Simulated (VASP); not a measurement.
# TiH2 (CdI2 type) (P-3m1) in VASP: notebook, part 2 of 2

VASP 6.6.1. The steps go on from the part before.

## 3. Relaxation of cell and atoms, PBE

This run uses another cell than the first one, of 11.12 Å³/atom.

INCAR

```
PREC = Accurate ; ENCUT = 600
EDIFF = 1E-6 ; ISMEAR = -1
SIGMA = 0.03 ; LREAL = F
LASPH = T ; NELM = 100
ALGO = Normal ; ISIF = 3
LWAVE = F ; LCHARG = F
GGA = PE ; IBRION = 2
NSW = 100 ; EDIFFG = -0.005
```

KPOINTS

```
regular mesh
0
Gamma
  16 16 9
```

POSCAR

```
TiH2
1.0
    2.8878374627      0.0000000000      0.0000000000
   -1.4439187314      2.5009406047      0.0000000000
    0.0000000000      0.0000000000      4.6205399404
Ti H
1 2
Direct
    0.0000000000      0.0000000000      0.0000000000
    0.3333333333      0.6666666667      0.2500000000
    0.6666666667      0.3333333333      0.7500000000
```

Potentials or basis: VASP PAW PBE potentials, release 64 (Ti_sv, H).

Launch:

```sh
$ cat potpaw_PBE.64/Ti_sv/POTCAR potpaw_PBE.64/H/POTCAR > POTCAR
$ mpirun -np 1 vasp_std > vasp.out
```

OUTCAR:

```text
PREC = Accurate
   ENCUT = 600
   EDIFF = 1E-6
   ISMEAR = -1
   LREAL = F
   LASPH = T
   NELM = 100
   ISIF = 3
   GGA = PE
   IBRION = 2
   NSW = 100
   EDIFFG = -0.005

 ion  position               nearest neighbor table
   1  0.000  0.000  0.000-
   2  0.333  0.667  0.250-
   3  0.667  0.333  0.750-

  LATTYP: Found a hexagonal cell.
 ALAT       =     2.8878374627
 C/A-ratio  =     1.6000000000

  Lattice vectors:

 A1 = (   2.8878374627,   0.0000000000,   0.0000000000)
 A2 = (  -1.4439187314,   2.5009406047,   0.0000000000)
 A3 = (   0.0000000000,   0.0000000000,   4.6205399404)

Analysis of symmetry for initial positions (statically):
=====================================================================
 Subroutine PRICEL returns:
 Original cell was already a primitive cell.

 Routine SETGRP: Setting up the symmetry group for a
 hexagonal supercell.

 Subroutine GETGRP returns: Found 12 space group operations
 (whereof 12 operations were pure point group operations)
 out of a pool of 24 trial point group operations.

The static configuration has the point symmetry D_3d.

Analysis of symmetry for dynamics (positions and initial velocities):
=====================================================================
 Subroutine PRICEL returns:
 Original cell was already a primitive cell.

 Routine SETGRP: Setting up the symmetry group for a
 hexagonal supercell.

 Subroutine GETGRP returns: Found 12 space group operations
 (whereof 12 operations were pure point group operations)
 out of a pool of 24 trial point group operations.

The dynamic configuration has the point symmetry D_3d.

 Subroutine INISYM returns: Found 12 space group operations
 (whereof 12 operations are pure point group operations),
 and found     1 'primitive' translations

----------------------------------------------------------------------------------------

                                     Primitive cell

  volume of cell :      33.3710

  direct lattice vectors                    reciprocal lattice vectors
     2.887837463  0.000000000  0.000000000     0.346279877  0.199924780  0.000000000
    -1.443918731  2.500940605  0.000000000     0.000000000  0.399849560  0.000000000
     0.000000000  0.000000000  4.620539940     0.000000000  0.000000000  0.216424923

  length of vectors
     2.887837463  2.887837463  4.620539940     0.399849560  0.399849560  0.216424923

  position of ions in fractional coordinates (direct lattice)
     0.000000000  0.000000000  0.000000000
     0.333333333  0.666666667  0.250000000
     0.666666667  0.333333333  0.750000000

  ion indices of the primitive-cell ions
   primitive index   ion index
                 1           1
                 2           2
                 3           3

----------------------------------------------------------------------------------------

 KPOINTS: regular mesh

Automatic generation of k-mesh.
 Grid dimensions read from file:
 generate k-points for:   16   16    9

 Generating k-lattice:

[... 56 lines left out ...]
   LNONCOLLINEAR =      F non collinear calculations
   LSORBIT =      F    spin-orbit coupling
   LASPH  =      T    aspherical Exc in radial PAW
   ENCUT  =  600.0 eV  44.10 Ry    6.64 a.u.   5.77  5.77  9.23*2*pi/ulx,y,z
   NELM   =    100;   NELMIN=  2; NELMDL= -5     # of ELM steps
   EDIFF  = 0.1E-05   stopping-criterion for ELM
   LREAL  =      F    real-space projection
   EDIFFG = -.5E-02   stopping-criterion for IOM
   NSW    =    100    number of steps for IOM
   IBRION =      2    ionic relax: 0-MD 1-quasi-New 2-CG
   NFREE  =      1    steps in history (QN), initial steepest desc. (CG)
   ISIF   =      3    stress and relaxation
   ISYM   =      2    0-nonsym 1-usesym 2-fastsym
   POTIM  = 0.5000    time-step for ionic-motion
   TEBEG  =    0.0;   TEEND  =   0.0 temperature during run
   PSTRESS=    0.0 pullay stress
   NELECT =      14.0000    total number of electrons
   NUPDOWN=      -1.0000    fix difference up-down
   EMIN   =  10.00;   EMAX   =-10.00  energy-range for DOS
   EFERMI =   0.00;   METHOD = LEGACY
   ISMEAR =    -1;   SIGMA  =   0.03  broadening in eV -4-tet -1-fermi 0-gaus
   EFERMI_NEDOS =   21; number of points for ismear=-14 and -15
   IALGO  =     38    algorithm
   IMIX   =      4    mixing-type and parameters
     AMIX     =   0.40;   BMIX     =  1.00
     AMIX_MAG =   1.60;   BMIX_MAG =  1.00
  volume/ion in A,a.u.               =      11.12        75.07
  Fermi-wavevector in a.u.,A,eV,Ry     =   1.225541  2.315937 20.435285  1.501951
  Thomas-Fermi vector in A             =   2.360575
   LORBIT       =      0    0 simple, 1 ext, 2 COOP (PROOUT), +10 PAW based schemes
   GGA     = PE    functional components
   LHFCALC =     F    Hartree Fock is set to
   AEXX    =    0.0000 exact exchange contribution
   IVDW    =     0    specifies the selected vdW correction
   LEPSILON=     F    determine dielectric tensor
   LRPA    =     F    only Hartree local field effects (RPA)
 conjugate gradient relaxation of ions
 non-spin polarized calculation
  energy-cutoff  :      600.00
  volume of cell :       33.37
 maximum number of plane-waves:      1128
 NGX is ok and might be reduce to    24
   NGX = 11   NGY = 11   NGZ = 19

--------------------------------------- Ionic step        1  -------------------------------------------

 number of electron      13.9999998 magnetization

 Free energy of the ion-electron system (eV)
  ---------------------------------------------------
  ext. energy  EPLUGINS =         0.00000000
  ---------------------------------------------------
  free energy    TOTEN  =       -14.97475090 eV

  energy without entropy =      -14.97241775  energy(sigma->0) =      -14.97358432

------------------------ aborting loop because EDIFF is reached ----------------------------------------

  FORCE on cell =-STRESS in cart. coord.  units (eV):
  Direction    XX          YY          ZZ          XY          YZ          ZX
  --------------------------------------------------------------------------------------
  -------------------------------------------------------------------------------------
  Total       -2.0310182     -2.0310182     -1.3120349      0.0000000      0.0000000      0.0000000
  in kB      -97.5114348    -97.5114348    -62.9922515      0.0000000      0.0000000      0.0000000
  external PRESSURE =     -86.0050404 kB  Pullay stress =       0.0000000 kB
[... 92 lines left out ...]
  FREE ENERGIE OF THE ION-ELECTRON SYSTEM (eV)
  ---------------------------------------------------
  free  energy   TOTEN  =       -15.0967792541 eV

  energy  without entropy=      -15.0948287082  energy(sigma->0) =      -15.09580398

[... ionic steps 4 to 28 ...]

--------------------------------------- Ionic step       29  -------------------------------------------

 number of electron      14.0000003 magnetization

------------------------ aborting loop because EDIFF is reached ----------------------------------------
[... 69 lines left out ...]
--------------------------------------- Ionic step       31  -------------------------------------------

 number of electron      14.0000003 magnetization

 Free energy of the ion-electron system (eV)
  ---------------------------------------------------
  ext. energy  EPLUGINS =         0.00000000
  ---------------------------------------------------
  free energy    TOTEN  =       -15.12601131 eV

  energy without entropy =      -15.12380645  energy(sigma->0) =      -15.12490888

 E-fermi :   3.3887     XC(G=0):  -9.0435

 val. band max:        3.3687416633   @ k =  -0.0625   0.1875   0.4444
 cond. band min:       3.4036658395   @ k =   0.1875   0.0625   0.1111
 fundamental gap:      0.0349241762
 Fermi energy:         3.3886950393

 k-point     1 :       0.0000    0.0000    0.0000
  band No.  band energies     occupation
      1     -53.6734      2.00000
      2     -30.1696      2.00000
      3     -29.4380      2.00000
      4     -29.4380      2.00000
      5      -4.5496      2.00000
      6      -0.0150      2.00000
      7       2.1697      2.00000
      8       4.1298      0.00000
      9       4.1298      0.00000
     10       5.7249      0.00000
     11       5.7249      0.00000
[... 309 lines left out ...]
 k-point    24 :       0.2500    0.1875    0.0000
  band No.  band energies     occupation
      1     -53.5712      2.00000
      2     -30.0640      2.00000
      3     -29.9722      2.00000
      4     -29.6584      2.00000
      5      -1.5787      2.00000
      6      -0.9635      2.00000
      7       2.8029      2.00000
      8       4.0781      0.00000
      9       4.4491      0.00000
     10       6.6244      0.00000
     11       8.1377      0.00000

 [... further k-points ...]
[... 5 lines left out ...]
  --------------------------------------------------------------------------------------
  -------------------------------------------------------------------------------------
  Total       -0.0134015     -0.0134015      0.0122838      0.0000000      0.0000000     -0.0000000
  in kB       -0.6456723     -0.6456723      0.5918201      0.0000000      0.0000000     -0.0000000
  external PRESSURE =      -0.2331748 kB  Pullay stress =       0.0000000 kB
[... 18 lines left out ...]
  FREE ENERGIE OF THE ION-ELECTRON SYSTEM (eV)
  ---------------------------------------------------
  free  energy   TOTEN  =       -15.1260113105 eV

  energy  without entropy=      -15.1238064515  energy(sigma->0) =      -15.12490888

 reached required accuracy - stopping structural energy minimisation
```

OSZICAR:

```text
N       E                     dE             d eps       ncg     rms          rms(c)
DAV:   1     0.981963995449E+02    0.98196E+02   -0.80362E+03  5148   0.148E+03
DAV:   2    -0.982049305833E+01   -0.10802E+03   -0.10521E+03  5273   0.342E+02
DAV:   3    -0.169385354073E+02   -0.71180E+01   -0.69944E+01  8548   0.896E+01
[... 266 lines left out ...]
DAV:   4    -0.151258242170E+02   -0.17792E-03   -0.46269E-04  7372   0.149E-01    0.363E-02
DAV:   5    -0.151259769648E+02   -0.15275E-03   -0.28433E-04  6219   0.914E-02    0.288E-02
DAV:   6    -0.151260080636E+02   -0.31099E-04   -0.61651E-05  7535   0.629E-02    0.993E-03
DAV:   7    -0.151260109119E+02   -0.28483E-05   -0.33226E-06  5449   0.171E-02    0.245E-03
DAV:   8    -0.151260113105E+02   -0.39858E-06   -0.53640E-07  2667   0.669E-03
  31 F= -.15126011E+02 E0= -.15124909E+02  d E =-.436526E-04
```

CONTCAR:

```text
TiH2
   1.00000000000000
     2.8265244297085164    0.0000000000014081    0.0000000000000001
    -1.4132622149019778    2.4478419605454995   -0.0000000000000001
    -0.0000000000000007    0.0000000000000007    4.8063533959003228
  Ti              H
     1     2
Direct
     0.0000000000000000    0.0000000000000000    0.0000000000000000
     0.3333333332999970    0.6666666667000030    0.2112660598042078
     0.6666666667000030    0.3333333332999970    0.7887339401957922

  0.00000000E+00  0.00000000E+00  0.00000000E+00
  0.00000000E+00  0.00000000E+00  0.00000000E+00
  0.00000000E+00  0.00000000E+00  0.00000000E+00
```

Wall time 7.8 min (1 thread of Intel Xeon 6975P-C (Granite Rapids), shared host); peak memory 0.28 GiB.

Results:

```
Free energy                           : -15.1260 eV
Relaxed volume                        : 11.08 Å³/atom
Relaxed cell                          : a = 2.827 Å, b = 2.827 Å, c = 4.806 Å, α = 90.00°, β = 90.00°, γ = 120.00°
Space group after relaxing (to 0.1 Å) : P-3m1 (No. 164)
Energy gained by relaxing             : 50.4 meV/atom
Ionic steps                           : 31
Pressure after relaxing               : 0.0 GPa
Band gap on the k mesh                : zero (bands 7 and 8 overlap by 0.13 eV)
```

Forces in eV/Å, atoms in the order of the input:
```
Ti   0.000  0.000  0.000
H    0.000  0.000  0.003
H    0.000  0.000 -0.003
```

Stress tensor (GPa, compression positive):
```
-0.06  0.00  0.00
 0.00 -0.06  0.00
 0.00  0.00  0.06
```

Step by step:
```
step  energy change (eV)  largest force (eV/Å)  pressure (GPa)  volume (Å³)
   1              0.0000                0.6973           -8.60        33.37
   2             -0.1205                0.2813           -0.51        30.57
   3             -0.1220                0.2230            0.69        30.24
   4             -0.1291                0.1898            0.64        30.35
   5             -0.1432                0.1000            0.32        30.66
   6             -0.1440                0.0525           -0.42        31.26
   7             -0.1480                0.0204           -0.09        30.98
   8             -0.1481                0.0020            0.36        30.92
   9             -0.1482                0.0022            0.34        30.93
  10             -0.1483                0.0003            0.32        30.97
  11             -0.1486                0.0082            0.36        31.10
  12             -0.1490                0.0241            0.48        31.34
  13             -0.1493                0.0066            0.08        31.53
  14             -0.1493                0.0087           -0.27        31.70
  15             -0.1494                0.0015           -0.13        31.62
  16             -0.1494                0.0002           -0.14        31.60
  17             -0.1494                0.0031           -0.02        31.57
  18             -0.1494                0.0010           -0.05        31.59
  19             -0.1494                0.0003           -0.06        31.59
  20             -0.1495                0.0008           -0.07        31.63
  21             -0.1497                0.0046           -0.11        31.74
  22             -0.1501                0.0131           -0.15        31.97
  23             -0.1504                0.0329           -0.18        32.41
  24             -0.1506                0.0193            0.08        32.42
  25             -0.1506                0.0188            0.12        32.42
  26             -0.1506                0.0174            0.16        32.42
  27             -0.1507                0.0144            0.14        32.49
  28             -0.1510                0.0055            0.13        32.72
  29             -0.1512                0.0117            0.18        33.16
  30             -0.1510                0.0207           -0.48        33.49
  31             -0.1513                0.0026           -0.02        33.25
```

Final structure:
```
CELL_PARAMETERS angstrom
2.82652 0.00000 0.00000
-1.41326 2.44784 0.00000
0.00000 0.00000 4.80635
ATOMIC_POSITIONS crystal
Ti 0.00000 0.00000 0.00000
H 0.33333 0.66667 0.21127
H 0.66667 0.33333 0.78873
```

Levels at points of the mesh, in eV from the Fermi level:
```
           k point  band 3  band 4  band 5  band 6  band 7  band 8  band 9  band 10  band 11
(0.00, 0.00, 0.00)  -32.83  -32.83   -7.94   -3.40   -1.22    0.74    0.74     2.34     2.34
(0.50, 0.00, 0.00)  -33.44  -32.98   -5.24   -3.36   -1.51    0.94    1.69     3.64     5.52
```

The gap in the log of VASP goes by the Fermi energy; the results here count the filled bands.